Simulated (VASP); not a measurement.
Here is a VASP 6.6.1 calculation.

File INCAR:

```
ALGO     = Normal         # electronic algorithm
EDIFF    = 1E-6           # SCF threshold, eV
ENCUT    = 600            # plane-wave cutoff, eV
GGA      = PS             # functional
GGA_COMPAT= F            
ISIF     = 2              # what is computed and relaxed
ISMEAR   = 1              # smearing method
LASPH    = T              # aspherical terms in the spheres
LCHARG   = F              # write CHGCAR
LREAL    = F              # projectors in reciprocal space
LWAVE    = F              # write WAVECAR
NBANDS   = 33             # bands
NELM     = 120            # most SCF steps
PREC     = Accurate       # precision mode
SIGMA    = 0.1            # smearing width, eV
```

Contents of KPOINTS:

```
k-points
0
Gamma
  2 2 3
```

File POSCAR:

```
TaN
1.0
    5.1910000000      0.0000000000      0.0000000000
   -2.5955000000      4.4955378700      0.0000000000
    0.0000000000      0.0000000000      2.9080000000
Ta N
3 3
Direct
    0.0000000000      0.0000000000      0.0000000000
    0.3333333300      0.6666666700      0.5000000000
    0.6666666700      0.3333333300      0.5000000000
    0.5000000000      0.0000000000      0.0000000000
    0.5000000000      0.5000000000      0.0000000000
    0.0000000000      0.5000000000      0.0000000000
```

Potentials or basis: VASP PAW PBE potentials, release 64 (Ta_pv, N).

Command:

```console
$ cat potpaw_PBE.64/Ta_pv/POTCAR potpaw_PBE.64/N/POTCAR > POTCAR
$ mpirun -np 1 vasp_std > vasp.out
```

Predict the band gap on the k mesh.

zero (bands 24 and 25 overlap by 0.61 eV).

Estimate the pressure.

1.4 GPa.

Stress tensor (GPa, compression positive):
```
 2.54  0.00  0.00
 0.00  2.54  0.00
 0.00  0.00 -0.95
```

Caveat: the k points lie up to 0.72 Å⁻¹ apart, too coarse for converged energies and pressures of a metal; the PAW data sets were made with another functional, which shifts forces and pressure a little; spin-orbit coupling is left out, which moves the levels of the heavy elements.

Cost: the PBEsol single point behind this (6 atoms in its input) took 21 s on one MPI rank of Intel Xeon 8481C. The host was shared with other jobs, which can slow a run.
